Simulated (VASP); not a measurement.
A run of VASP 6.6.1 is set up as follows.

Contents of INCAR:

```
PREC     = Accurate       # precision mode
ENCUT    = 640            # plane-wave cutoff, eV
EDIFF    = 1E-6           # SCF threshold, eV
ISMEAR   = 0              # smearing method
SIGMA    = 0.05           # smearing width, eV
LREAL    = False          # projectors in reciprocal space
LASPH    = True           # aspherical terms in the spheres
NELM     = 300            # most SCF steps
ALGO     = All            # electronic algorithm
ISIF     = 2              # what is computed and relaxed
LWAVE    = False          # write WAVECAR
LCHARG   = False          # write CHGCAR
ISPIN    = 2              # spin polarisation
MAGMOM   = 0.3 0.3 0.3 0.3 0.3 0.3 0.3 0.3 0.3 0.3 0.3 0.3 0.3 0.3 0.3 # initial moments
LORBIT   = 11             # projections on sites
GGA      = PE             # functional
NBANDS   = 47             # bands
GGA_COMPAT= False        
ISEARCH  = 1            
KPAR     = 4
```

The input KPOINTS:

```
regular mesh
0
Gamma
  1 1 13
```

The input POSCAR:

```
C
1.0
   14.1000000000      0.0000000000      0.0000000000
    0.0000000000     14.7000000000      0.0000000000
    0.0000000000      0.0000000000      2.5254132908
C
15
Direct
    0.5000000000      0.5000000000      0.0000000000
    0.5895536628      0.5607393491      0.0000000000
    0.5895536628      0.3177819527      0.0000000000
    0.4104463372      0.6214786982      0.5000000000
    0.4104463372      0.3785213018      0.5000000000
    0.5000000000      0.6822180473      0.5000000000
    0.5000000000      0.4392606509      0.5000000000
    0.5895536628      0.6214786982      0.5000000000
    0.5895536628      0.3785213018      0.5000000000
    0.3208926744      0.4392606509      0.5000000000
    0.6791073256      0.4392606509      0.5000000000
    0.3208926744      0.5000000000      0.0000000000
    0.6791073256      0.5000000000      0.0000000000
    0.4104463372      0.5607393491      0.0000000000
    0.4104463372      0.3177819527      0.0000000000
```

Potentials or basis: VASP PAW PBE potentials, release 64 (C).

Run with:

```sh
$ cat potpaw_PBE.64/C/POTCAR > POTCAR
$ mpirun -np 4 vasp_std > vasp.out
```

(1) Estimate the site moments.

(2) Estimate the largest force.

(3) What does it give for the net moment?

Results:

(1) C -0.07, +0.04, +0.43, -0.32, -0.01, +0.01, +0.11, +0.35, -0.33 (each value once) μB.

(2) 5.382 eV/Å.

(3) 0.66 μB per cell.

Caveat: a moment this small can come from the mesh or the smearing.

Run time: the PBE single point behind this (15 atoms in its input) needed 13 min of wall time on 4 MPI ranks of Intel Xeon 6975P-C (Granite Rapids). The host was shared with other jobs.
